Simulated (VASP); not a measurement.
Write the native input for VASP 6.6.1 that does the following.

```
Task                   : single point
Functional             : PBE
Dispersion             : D3(BJ)
Potentials or basis    : VASP PAW PBE potentials, release 64 (Se, Mo_sv, H)
Cutoff                 : 400 eV
k mesh                 : 9 × 9 × 1
Occupations            : gaussian, width 0.05 eV
Spin                   : collinear spin
Starting moments       : [0.0, 0.0, 0.0, 1.0] μB
Dipole correction      : yes
Further INCAR settings : ALGO = Normal; EDIFF = 1e-06; NBANDS = 26; NELMDL = -8
```

The structure of MoHSe2 lies in POSCAR:

```
MoHSe2
1.0
    3.2820569396      0.0000000000      0.0000000000
   -1.6410284698      2.8423446863      0.0000000000
    0.0000000000      0.0000000000     18.8500024245
Se Mo H
2 1 1
Direct
    0.3333333333      0.6666666667      0.2122015642
    0.3333333333      0.6666666667      0.3899205029
    0.0000000000      0.0000000000      0.3010594200
    0.8333333333      1.0000000000      0.4584296054
```

One way to write it, as run:

INCAR

```
PREC = Accurate ; ENCUT = 400
EDIFF = 1E-6 ; ISMEAR = 0
SIGMA = 0.05 ; LREAL = F
LASPH = T ; NELM = 200
ALGO = Normal ; ISIF = 2
LWAVE = F ; LCHARG = T
ISPIN = 2 ; MAGMOM = 0 0 0 1
LORBIT = 11 ; LMAXMIX = 4
LDIPOL = T ; IDIPOL = 3
DIPOL = 0.5 0.5 0.340 ; GGA = PE
IVDW = 12 ; LELF = T
LVHAR = T ; LVACPOTAV = T
NBANDS = 26 ; GGA_COMPAT = F
NELMDL = -8
```

KPOINTS

```
regular mesh
0
Gamma
  9 9 1
```

Potentials or basis: VASP PAW PBE potentials, release 64 (Se, Mo_sv, H).

Launch:

```sh
$ cat potpaw_PBE.64/Se/POTCAR potpaw_PBE.64/Mo_sv/POTCAR potpaw_PBE.64/H/POTCAR > POTCAR
$ mpirun -np 1 vasp_std > vasp.out
```

Results of the run:

```
Largest force                                         : 0.878 eV/Å
Net moment                                            : 0.83 μB per cell
Site moments                                          : Se +0.00, +0.03; Mo +0.28; H +0.20 μB
Valence electrons inside the program's atomic spheres : Se 3.87; Mo 12.44; H 0.42
Dispersion energy per atom                            : -0.289 eV
```

Caveat: a moment this small can come from the mesh or the smearing.

Wall time 11 min on 1 thread of Oxide Virtual Turin-like Processor, on a shared host, peak memory 0.39 GiB.
